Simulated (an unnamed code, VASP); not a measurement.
## Two plane-wave programs on ZrO2

The input INCAR:

```
SYSTEM = ZrO2
PREC = Accurate
ENCUT = 600
EDIFF = 1E-6
ISMEAR = 0
SIGMA = 0.02
LREAL = .FALSE.
LASPH = .TRUE.
NELM = 120
ALGO = Normal
ISIF = 2
LWAVE = .FALSE.
LCHARG = .FALSE.
GGA = PS
NBANDS = 19
GGA_COMPAT = .FALSE.
```

Contents of KPOINTS:

```
regular mesh
0
G
  6 6 6
  0 0 0
```

Contents of POSCAR:

```
ZrO2
1.0
    0.0000000000      2.5350000000      2.5350000000
    2.5350000000      0.0000000000      2.5350000000
    2.5350000000      2.5350000000      0.0000000000
Zr O
1 2
Direct
    0.0000000000      0.0000000000      0.0000000000
    0.2500000000      0.2500000000      0.2500000000
    0.7500000000      0.7500000000      0.7500000000
```

Input for the unnamed code:

```yaml
crystal:
  lattice:
    - [0.0, 2.535, 2.535]
    - [2.535, 0.0, 2.535]
    - [2.535, 2.535, 0.0]
  atoms:
    - { symbol: Zr, position: [0.0, 0.0, 0.0] }
    - { symbol: O, position: [0.25, 0.25, 0.25] }
    - { symbol: O, position: [0.75, 0.75, 0.75] }
basis:
  ecutwfc: 476.19925930478996
kpoints:
  mp_grid:
    grid: [6, 6, 6]
hamiltonian:
  xc: pbesol
  pseudopotentials:
    kind: paw
scf:
  occupations:
    method: gaussian
    width: 0.02
output:
  stress: true
```

Alike in both runs: task single point; functional PBEsol; k mesh 6 × 6 × 6; occupations gaussian, width 0.02 eV; no spin polarisation.

|  | VASP | unnamed code |
| --- | --- | --- |
| version | VASP 6.6.1 | unnamed code |
| potentials or method | VASP PAW PBE potentials, release 64 (Zr_sv, O), cutoff 600 eV | plane waves, PAW |
| valence electrons in the cell | 24 | 24 |

```tsv
	VASP	unnamed code	unnamed code less VASP
pressure (GPa)	-0.7	-0.9	-0.23
```

VASP's potentials were made for PBE, not for PBEsol. The functional is the same, so the differences come from potentials, cutoffs and numerics.
